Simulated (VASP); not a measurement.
## KTaO3: single point with r2SCAN

Crystal: KTaO3.

```
K Ta O
1.0
     4.04268    0.00000    0.00000
     0.00000    4.04268    0.00000
     0.00000    0.00000    4.04268
K Ta O
1 1 3
Direct
  0.00000 0.00000 0.00000
  0.50000 0.50000 0.50000
  0.00000 0.50000 0.50000
  0.50000 0.50000 0.00000
  0.50000 0.00000 0.50000
```

```
Program                : VASP 6.6.1
Task                   : single point
Functional             : r2SCAN
Potentials or basis    : VASP PAW PBE potentials, release 64 (K_sv, Ta_pv, O)
Cutoff                 : 520 eV
k mesh                 : 6 × 6 × 6
Occupations            : gaussian, width 0.05 eV
Spin                   : no spin polarisation
Dipole correction      : no
Further INCAR settings : ALGO = Normal; EDIFF = 1e-06; NBANDS = 27
```

```
Pressure               : -6.8 GPa
Band gap on the k mesh : 2.49 eV (least direct gap 3.16 eV)
```

Levels at points of the mesh, in eV from the valence-band top:
```tsv
k point	band 17	band 18	band 19	band 20	band 21	band 22
(0.00, 0.00, 0.00)	-0.66	-0.66	-0.66	2.49	2.49	2.49
(0.50, 0.00, 0.00)	-1.45	-0.88	-0.88	2.63	5.15	5.15
(0.50, 0.50, 0.00)	-1.42	-1.42	-0.04	5.18	5.18	6.42
(0.50, 0.50, 0.50)	0.00	0.00	0.00	6.54	6.54	6.54
```

Wall time 95 s on 1 thread of Intel(R) Xeon(R) Platinum 8488C (Sapphire Rapids), with other jobs on the host, peak memory 0.19 GiB.

Caveat: the cell stands under tension; the PAW data sets were made with another functional, which shifts forces and pressure a little; spin-orbit coupling is left out, which moves the levels of the heavy elements. A k mesh can miss the band edges.
